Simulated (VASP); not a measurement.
Set up this calculation in VASP 6.6.1, as the native input.

| Item | Value |
| --- | --- |
| Task | single point |
| Functional | LDA |
| Potentials or basis | VASP PAW LDA potentials, release 64 (S) |
| Cutoff | 500 eV |
| k mesh | 16 × 16 × 16 |
| Occupations | fermi-dirac, width 0.08 eV |
| Spin | no spin polarisation |
| Dipole correction | no |
| Further INCAR settings | ALGO = Normal; EDIFF = 1e-06; NBANDS = 9; ISYM = 0 |

The structure of S lies in POSCAR:

```
S
1.0
   -1.4305240323      1.4305240323      1.4305240323
    1.4305240323     -1.4305240323      1.4305240323
    1.4305240323      1.4305240323     -1.4305240323
S
1
Direct
    0.0000000000      0.0000000000      0.0000000000
```

This isn't the form of S at room conditions, which is orthorhombic, of S8 rings.

The input as run:

INCAR

```
SYSTEM = S
PREC     = Accurate       ! precision mode
ENCUT    = 500            ! plane-wave cutoff, eV
EDIFF    = 1E-6           ! SCF threshold, eV
ISMEAR   = -1             ! smearing method
SIGMA    = 0.08           ! smearing width, eV
LREAL    = .FALSE.        ! projectors in reciprocal space
LASPH    = .TRUE.         ! aspherical terms in the spheres
NELM     = 120            ! most SCF steps
ALGO     = Normal         ! electronic algorithm
ISIF     = 2              ! what is computed and relaxed
LWAVE    = .FALSE.        ! write WAVECAR
LCHARG   = .FALSE.        ! write CHGCAR
ISYM     = 0            
NBANDS   = 9              ! bands
GGA_COMPAT= .FALSE.
```

KPOINTS

```
Automatic mesh
0
G
  16 16 16
  0 0 0
```

Potentials or basis: VASP PAW LDA potentials, release 64 (S).

The run is started by

```sh
$ cat potpaw_LDA.64/S/POTCAR > POTCAR
$ mpirun -np 1 vasp_std > vasp.out
```

Results of the run:

The pressure is 36.3 GPa and the band gap on the k mesh is zero (bands 3 and 4 overlap by 11.36 eV).

Caveat: the cell stands under pressure.

Run time: 2.4 min on 1 thread of Intel Xeon 8481C (shared host), peak memory 0.27 GiB.
